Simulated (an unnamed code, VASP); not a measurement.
# SrAuS in VASP and in the unnamed code

The input POSCAR:

```
SrAuS
1.0
    3.1359700000      3.8350560000      0.0000000000
    3.1359700000     -3.8350560000      0.0000000000
    0.0000000000      0.0000000000     -6.2313170000
Sr Au S
2 2 2
Direct
    0.3753000000      0.6247000000      0.7500000000
    0.6247000000      0.3753000000      0.2500000000
    0.0000000000      0.0000000000      0.0000000000
    0.0000000000      0.0000000000      0.5000000000
    0.8000000000      0.2000000000      0.7500000000
    0.2000000000      0.8000000000      0.2500000000
```

Contents of INCAR.step1:

```
ALGO     = Normal         # electronic algorithm
EDIFF    = 1E-5           # SCF threshold, eV
ENCUT    = 400            # plane-wave cutoff, eV
GGA      = PE             # functional
GGA_COMPAT= False        
ISIF     = 2              # what is computed and relaxed
ISMEAR   = -1             # smearing method
LASPH    = True           # aspherical terms in the spheres
LCHARG   = False          # write CHGCAR
LREAL    = False          # projectors in reciprocal space
LWAVE    = True           # write WAVECAR
NBANDS   = 36             # bands
NELM     = 120            # most SCF steps
PREC     = Accurate       # precision mode
SIGMA    = 0.1            # smearing width, eV
```

Contents of INCAR.step2:

```
ALGO     = Normal         # electronic algorithm
EDIFF    = 1E-6           # SCF threshold, eV
ENCUT    = 400            # plane-wave cutoff, eV
GGA      = PE             # functional
GGA_COMPAT= False        
HFSCREEN = 0.2079         # screening, 1/A
ISIF     = 2              # what is computed and relaxed
ISMEAR   = -1             # smearing method
ISTART   = 1            
LASPH    = True           # aspherical terms in the spheres
LCHARG   = False          # write CHGCAR
LHFCALC  = True           # exact exchange
LREAL    = False          # projectors in reciprocal space
LWAVE    = False          # write WAVECAR
NBANDS   = 36             # bands
NELM     = 120            # most SCF steps
PREC     = Accurate       # precision mode
PRECFOCK = Normal       
SIGMA    = 0.1            # smearing width, eV
```

Contents of KPOINTS:

```
k-points
0
Gamma
  2 2 2
```

Input for the unnamed code:

```yaml
crystal:
  lattice:
    - [3.13597, 3.835056, 0.0]
    - [3.13597, -3.835056, 0.0]
    - [0.0, 0.0, -6.231317]
  atoms:
    - { symbol: Sr, position: [0.3753, 0.6247, 0.75] }
    - { symbol: Sr, position: [0.6247, 0.3753, 0.25] }
    - { symbol: Au, position: [0.0, 0.0, 0.0] }
    - { symbol: Au, position: [0.0, 0.0, 0.5] }
    - { symbol: S, position: [0.8, 0.2, 0.75] }
    - { symbol: S, position: [0.2, 0.8, 0.25] }
  symmetry: { tolerance: 0.0003 }
kpoints:
  mp_grid: { grid: [2, 2, 2], shift: [0, 0, 0] }
magnetization:
  spin_polarized: false
scf:
  occupations: { method: fermi_dirac }
hamiltonian:
  pseudopotentials: { kind: paw }
  xc: hse06
basis:
  ecutwfc: 420
  fft_grid_basis: typed
output:
  forces: true
  stress: true
  eigenvalues: true
  bader: true
  populations: true
  elf: true
  write_potential: true
  volumetric_format: npy
  dos:
    e_range: [-12, 8]
    de: 0.05
    projected: { site_lists: { Au: [Au], S: [S], Sr: [Sr] } }
    method: { smearing: { sigma: 0.1, scheme: gaussian } }
```

Alike in both runs: task single point; functional HSE06; k mesh 2 × 2 × 2; no spin polarisation.

|  | VASP | unnamed code |
| --- | --- | --- |
| version | VASP 6.6.1 | unnamed code |
| potentials or method | VASP PAW PBE potentials, release 64 (Sr_sv, Au, S) | PAW plane waves |
| plane-wave cutoff (eV) | 400 | 420 |
| occupations | fermi-dirac, width 0.1 eV | fermi-dirac |
| valence electrons in the cell | 54 | 70 |

```tsv
	VASP	unnamed code	unnamed code less VASP
pressure (GPa)	6.0	6.2	+0.27
traceless stress, the component that is largest in VASP (GPa)	-11.31	-11.41	-0.096
rms of the force components (eV/Å)	1.219	1.243	+0.0237
```

Atom by atom the forces differ by 0.024 eV/Å (rms over components). VASP's potentials hold 54 valence electrons a cell and the unnamed code's 70, so a difference there can come from the potentials and not from the codes. The unnamed code's warnings: filled band counts differ across k points, stress exchange threshold loose, stress scf threshold loose.

The k mesh is coarse, so the values compare programs but aren't converged. Spin-orbit coupling is off throughout.
